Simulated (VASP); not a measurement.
# CmCrSi (P-6m2) in VASP: further runs

The runs below take CmCrSi through relaxation of shape and atoms at fixed volume, single point, with PBEsol.

Program: VASP 6.6.1. These are calculated values, not measurements. Logs are shortened: lines on timing, memory, paths and dates and some standing lists are left out, and cuts for length are marked.

### 1 The cell of the first run

The structure is hexagonal, space group P-6m2 (No. 187). The conventional cell has a = 4.075 Å, b = 4.075 Å, c = 4.389 Å, α = 90.00°, β = 90.00°, γ = 120.00°. Within 4.2 Å of Cm (site symmetry -6m2) lie 6 Cr at 3.22 Å and 6 Si at 3.22 Å and 6 Cm at 4.08 Å. Cr (site symmetry -6m2) has 3 Si at 2.35 Å and 6 Cm at 3.22 Å within 3.3 Å. Si (site symmetry -6m2) has 3 Cr at 2.35 Å and 6 Cm at 3.22 Å within 3.3 Å.

### 2 Relaxation of shape and atoms at fixed volume, PBEsol, collinear spin, ferrimagnetic start

INCAR

```
SYSTEM = CmCrSi
  PREC = Accurate
  ENCUT = 600
  EDIFF = 1E-6
  ISMEAR = 0
  SIGMA = 0.05
  LREAL = .False.
  LASPH = .True.
  NELM = 150
  ALGO = Normal
  ISIF = 4
  LWAVE = .False.
  LCHARG = .False.
  ISPIN = 2
  MAGMOM = 7.43 -2.88 0
  LORBIT = 11
  LMAXMIX = 6
  GGA = PS
  IBRION = 2
  NSW = 60
  EDIFFG = -0.04
```

KPOINTS

```
regular mesh
0
Gamma
  6 6 4
  0 0 0
```

POSCAR

```
CmCrSi
1.0
    4.0750003386      0.0000000000      0.0000000000
   -2.0375001693      3.5290538136      0.0000000000
    0.0000000000      0.0000000000      4.3886001441
Cm Cr Si
1 1 1
Direct
    0.0000000000      0.0000000000      0.0000000000
    0.6666666667      0.3333333333      0.5000000000
    0.3333333333      0.6666666667      0.5000000000
```

Potentials or basis: VASP PAW PBE potentials, release 64 (Cm, Cr_pv, Si).

The run is started by

```console
$ cat potpaw_PBE.64/Cm/POTCAR potpaw_PBE.64/Cr_pv/POTCAR potpaw_PBE.64/Si/POTCAR > POTCAR
$ mpirun -np 1 vasp_std > vasp.out
```

OUTCAR:

```text
SYSTEM = CmCrSi
   PREC = Accurate
   ENCUT = 600
   EDIFF = 1E-6
   ISMEAR = 0
   LREAL = .False.
   LASPH = .True.
   NELM = 150
   ISIF = 4
   ISPIN = 2
   LORBIT = 11
   GGA = PS
   IBRION = 2
   NSW = 60
   EDIFFG = -0.04

 ion  position               nearest neighbor table
   1  0.000  0.000  0.000-   2 3.22   3 3.22   2 3.22   3 3.22   3 3.22   3 3.22   2 3.22   2 3.22
                             2 3.22   2 3.22   3 3.22   3 3.22
   2  0.667  0.333  0.500-   3 2.35   3 2.35   3 2.35   1 3.22   1 3.22   1 3.22   1 3.22   1 3.22
                             1 3.22
   3  0.333  0.667  0.500-   2 2.35   2 2.35   2 2.35   1 3.22   1 3.22   1 3.22   1 3.22   1 3.22
                             1 3.22

  LATTYP: Found a hexagonal cell.
 ALAT       =     4.0750003386
 C/A-ratio  =     1.0769570011

  Lattice vectors:

 A1 = (   4.0750003386,   0.0000000000,   0.0000000000)
 A2 = (  -2.0375001693,   3.5290538136,   0.0000000000)
 A3 = (   0.0000000000,   0.0000000000,   4.3886001441)

Analysis of symmetry for initial positions (statically):
=====================================================================
 Subroutine PRICEL returns:
 Original cell was already a primitive cell.

 Routine SETGRP: Setting up the symmetry group for a
 hexagonal supercell.

 Subroutine GETGRP returns: Found 12 space group operations
 (whereof 12 operations were pure point group operations)
 out of a pool of 24 trial point group operations.

The static configuration has the point symmetry D_3h.

Analysis of symmetry for dynamics (positions and initial velocities):
=====================================================================
 Subroutine PRICEL returns:
 Original cell was already a primitive cell.

 Routine SETGRP: Setting up the symmetry group for a
 hexagonal supercell.

 Subroutine GETGRP returns: Found 12 space group operations
 (whereof 12 operations were pure point group operations)
 out of a pool of 24 trial point group operations.

The dynamic configuration has the point symmetry D_3h.

Analysis of structural, dynamic, and magnetic symmetry:
=====================================================================
 Subroutine PRICEL returns:
 Original cell was already a primitive cell.

 Routine SETGRP: Setting up the symmetry group for a
 hexagonal supercell.

[... 113 lines left out ...]
   NELECT =      34.0000    total number of electrons
   NUPDOWN=      -1.0000    fix difference up-down
   EMIN   =  10.00;   EMAX   =-10.00  energy-range for DOS
[... 5 lines left out ...]
     AMIX     =   0.40;   BMIX     =  1.00
     AMIX_MAG =   1.60;   BMIX_MAG =  1.00
  volume/ion in A,a.u.               =      21.04       141.97
  Fermi-wavevector in a.u.,A,eV,Ry     =   1.332081  2.517267 24.142703  1.774439
  Thomas-Fermi vector in A             =   2.461043
   LORBIT       =     11    0 simple, 1 ext, 2 COOP (PROOUT), +10 PAW based schemes
   GGA     = PS    functional components
   LHFCALC =     F    Hartree Fock is set to
   AEXX    =    0.0000 exact exchange contribution
   IVDW    =     0    specifies the selected vdW correction
   LEPSILON=     F    determine dielectric tensor
   LRPA    =     F    only Hartree local field effects (RPA)
 conjugate gradient relaxation of ions
 spin polarized calculation
 Gauss-broadening in eV      SIGMA  =   0.05
  energy-cutoff  :      600.00
  volume of cell :       63.11
 maximum number of plane-waves:      2123
 NGX is ok and might be reduce to    36
   NGX = 17   NGY = 17   NGZ = 17

--------------------------------------- Ionic step        1  -------------------------------------------

 number of electron      34.0000004 magnetization       0.1760995

 number of electron      34.0000005 magnetization     -19.1213098

 number of electron      34.0000005 magnetization      -4.0277995

 Free energy of the ion-electron system (eV)
  ---------------------------------------------------
  ext. energy  EPLUGINS =         0.00000000
  ---------------------------------------------------
  free energy    TOTEN  =       -34.16447985 eV

  energy without entropy =      -34.16239150  energy(sigma->0) =      -34.16343567

------------------------ aborting loop because EDIFF is reached ----------------------------------------

  FORCE on cell =-STRESS in cart. coord.  units (eV):
  Direction    XX          YY          ZZ          XY          YZ          ZX
  --------------------------------------------------------------------------------------
  -------------------------------------------------------------------------------------
  Total        0.3975793      0.3975793     -4.0318950      0.0000000     -0.0000000     -0.0000000
  in kB       10.0930499     10.0930499   -102.3547140      0.0000000     -0.0000000     -0.0000000
  external PRESSURE =     -27.3895380 kB  Pullay stress =       0.0000000 kB
[... 135 lines left out ...]
--------------------------------------- Ionic step        5  -------------------------------------------

 number of electron      34.0000003 magnetization      -3.8972362

 Free energy of the ion-electron system (eV)
  ---------------------------------------------------
  ext. energy  EPLUGINS =         0.00000000
  ---------------------------------------------------
  free energy    TOTEN  =       -34.39726704 eV

  energy without entropy =      -34.39361694  energy(sigma->0) =      -34.39544199

 E-fermi :   8.1948     XC(G=0): -11.1426

 val. band max:        8.1613543776   @ k =   0.1667   0.0000   0.2500
 cond. band min:       8.1986295208   @ k =   0.1667   0.0000   0.5000
 fundamental gap:      0.0372751432
 Fermi energy:         8.1947976550

 spin component 1

 k-point     1 :       0.0000    0.0000    0.0000
  band No.  band energies     occupation
      1     -39.8426      1.00000
      2     -35.5517      1.00000
      3     -35.5517      1.00000
      4     -35.5222      1.00000
      5     -10.5613      1.00000
      6     -10.5613      1.00000
[... 535 lines left out ...]
     22       9.6952      0.00000
     23       9.7579      0.00000
 Fermi energy:         8.1947976550

 spin component 2

 k-point     1 :       0.0000    0.0000    0.0000
  band No.  band energies     occupation
      1     -43.4524      1.00000
      2     -32.5793      1.00000
      3     -32.5793      1.00000
      4     -32.4961      1.00000
      5     -13.2123      1.00000
      6     -13.2123      1.00000
[... 565 lines left out ...]
  FREE ENERGIE OF THE ION-ELECTRON SYSTEM (eV)
  ---------------------------------------------------
  free  energy   TOTEN  =       -34.3972670443 eV

  energy  without entropy=      -34.3936169448  energy(sigma->0) =      -34.39544199

 reached required accuracy - stopping structural energy minimisation

 total charge

# of ion       s       p       d       f       tot
--------------------------------------------------
    1        2.178   6.207   0.765   6.970  16.120
    2        0.348   6.231   4.116   0.000  10.695
    3        0.773   0.880   0.000   0.000   1.653
--------------------------------------------------
tot          3.299  13.317   4.882   6.970  28.468

 magnetization (x)

# of ion       s       p       d       f       tot
--------------------------------------------------
    1       -0.029   0.096  -0.202  -6.569  -6.704
    2        0.051   0.027   2.989   0.000   3.067
    3       -0.001  -0.053   0.000   0.000  -0.054
--------------------------------------------------
tot          0.022   0.070   2.787  -6.569  -3.691
```

OSZICAR:

```text
N       E                     dE             d eps       ncg     rms          rms(c)
DAV:   1     0.300664277849E+03    0.30066E+03   -0.18032E+04  1948   0.200E+03
DAV:   2    -0.236391049532E+01   -0.30303E+03   -0.29506E+03  2106   0.436E+02
DAV:   3    -0.477972592323E+02   -0.45433E+02   -0.44697E+02  2387   0.155E+02
DAV:   4    -0.507840442041E+02   -0.29868E+01   -0.29784E+01  3363   0.347E+01
[... 196 lines left out ...]
DAV:   8    -0.343972334135E+02    0.10113E-03   -0.91981E-04  2834   0.288E-01    0.188E-01
DAV:   9    -0.343972615636E+02   -0.28150E-04   -0.20734E-04  3004   0.149E-01    0.675E-02
DAV:  10    -0.343972676115E+02   -0.60479E-05   -0.17234E-05  2979   0.328E-02    0.203E-02
DAV:  11    -0.343972670443E+02    0.56720E-06   -0.27494E-06  2116   0.144E-02
   5 F= -.34397267E+02 E0= -.34395442E+02  d E =-.232787E+00  mag=    -3.8976
```

It took 11 min on 1 thread of Intel Xeon 6975P-C (Granite Rapids), shared host; peak memory 0.32 GiB.

Results:

| Quantity | Value |
| --- | --- |
| Free energy | -34.3973 eV |
| Energy gained by relaxing | 77.6 meV/atom |
| Ionic steps | 5 |
| Pressure after relaxing | -7.1 GPa |
| Net moment | -3.90 μB per cell |
| Site moments | Cm -6.70; Cr +3.07; Si -0.05 μB |
| Valence electrons inside the program's atomic spheres | Cm 16.12; Cr 10.70; Si 1.65 |

Stress tensor (GPa, compression positive):
```
-7.16  0.00  0.00
 0.00 -7.16  0.00
 0.00  0.00 -6.85
```

The path:
| step | energy change (eV) | largest force (eV/Å) | pressure (GPa) | volume (Å³) |
| --- | --- | --- | --- | --- |
| 1 | 0.0000 | 0.0000 | -2.74 | 63.11 |
| 2 | -0.1569 | 0.0000 | -4.72 | 63.11 |
| 3 | -0.2206 | 0.0000 | -6.15 | 63.11 |
| 4 | -0.1649 | 0.0000 | -8.48 | 63.11 |
| 5 | -0.2328 | 0.0000 | -7.06 | 63.11 |

Final structure:
```xyz
3
Lattice="4.3224 0.0000 0.0000 -2.1612 3.7433 0.0000 0.0000 0.0000 3.9006" Properties=species:S:1:pos:R:3 pbc="T T T"
Cm    0.0000    0.0000    0.0000
Cr    2.1612    1.2478    1.9503
Si    0.0000    2.4955    1.9503
```

Caveat: the magnetic or orbital state may not be the lowest; the PAW data sets were made with another functional, which shifts forces and pressure a little; spin-orbit coupling is left out, which moves the levels of the heavy elements. The state reached can hang on the start; a lower one may exist.

### 3 Single point, PBEsol, collinear spin, ferrimagnetic start (19.13 Å³/atom)

This run uses another cell than the first one, of 19.13 Å³/atom.

INCAR

```
ALGO = Normal
EDIFF = 1E-7
ENCUT = 520
GGA = PS
ISIF = 2
ISMEAR = 0
ISPIN = 2
LASPH = True
LCHARG = True
LELF = True
LMAXMIX = 6
LORBIT = 11
LREAL = False
LVHAR = True
LWAVE = False
MAGMOM = 7.33 -3.03 0
NBANDS = 28
NELM = 150
PREC = Accurate
SIGMA = 0.05
```

KPOINTS

```
k-points
0
Gamma
  6 6 4
```

POSCAR

```
CmCrSi
1.0
    4.2232904456      0.0000000000      0.0000000000
   -2.1116452228      3.6574768135      0.0000000000
    0.0000000000      0.0000000000      3.7152706100
Cm Cr Si
1 1 1
Direct
    0.0000000000      0.0000000000      0.0000000000
    0.6666666667      0.3333333333      0.5000000000
    0.3333333333      0.6666666667      0.5000000000
```

Potentials or basis: VASP PAW PBE potentials, release 64 (Cm, Cr_pv, Si).

The run is started by

```console
$ cat potpaw_PBE.64/Cm/POTCAR potpaw_PBE.64/Cr_pv/POTCAR potpaw_PBE.64/Si/POTCAR > POTCAR
$ mpirun -np 1 vasp_std > vasp.out
```

Run time: 4.1 min. Hardware: 1 thread of Intel Xeon Platinum 8488C (Sapphire Rapids), shared host; peak memory 0.25 GiB.

It converged, with:

```yaml
Free_energy: -34.5469 eV
Pressure: -0.9 GPa
Net_moment: 3.93 μB per cell
Site_moments: Cm +6.60; Cr -2.89; Si +0.04 μB
Valence_electrons_inside_the_program's_atomic_spheres: Cm 16.25; Cr 10.80; Si 1.70
```

Stress tensor (GPa, compression positive):
```
-0.66  0.00  0.00
 0.00 -0.66  0.00
 0.00  0.00 -1.24
```

Levels at points of the mesh, in eV from the Fermi level:
Spin up:
| k point | band 15 | band 16 | band 17 | band 18 | band 19 | band 20 | band 21 | band 22 | band 23 | band 24 |
| --- | --- | --- | --- | --- | --- | --- | --- | --- | --- | --- |
| (0.00, 0.00, 0.00) | -2.11 | -1.86 | -1.84 | -1.84 | 1.21 | 1.21 | 1.27 | 1.54 | 1.54 | 1.73 |
| (0.50, 0.00, 0.00) | -2.20 | -2.11 | -1.75 | -0.70 | -0.64 | 0.37 | 0.72 | 1.86 | 2.34 | 2.46 |
| (0.00, 0.00, 0.50) | -2.08 | -2.08 | -1.85 | -1.85 | -0.65 | -0.65 | 2.22 | 2.57 | 2.57 | 4.02 |
| (0.50, 0.00, 0.50) | -2.15 | -2.09 | -1.87 | -1.82 | 0.05 | 0.70 | 0.78 | 0.87 | 1.50 | 2.11 |
Spin down:
| k point | band 12 | band 13 | band 14 | band 15 | band 16 | band 17 | band 18 | band 19 |
| --- | --- | --- | --- | --- | --- | --- | --- | --- |
| (0.00, 0.00, 0.00) | -1.35 | -1.35 | 0.23 | 0.41 | 0.41 | 0.49 | 1.55 | 1.55 |
| (0.50, 0.00, 0.00) | -1.83 | -1.62 | -1.48 | -0.23 | 1.03 | 1.03 | 1.39 | 1.41 |
| (0.00, 0.00, 0.50) | -1.86 | -1.86 | -0.48 | 0.61 | 0.61 | 0.91 | 1.45 | 1.64 |
| (0.50, 0.00, 0.50) | -1.38 | -1.34 | -1.20 | -0.33 | -0.11 | 0.25 | 1.32 | 1.41 |

Caveat: the k points lie up to 0.42 Å⁻¹ apart; the magnetic or orbital state may not be the lowest; the PAW data sets were made with another functional, which shifts forces and pressure a little; spin-orbit coupling is left out, which moves the levels of the heavy elements. The state reached can hang on the start; a lower one may exist.

(Continued in part 2 of 2.)
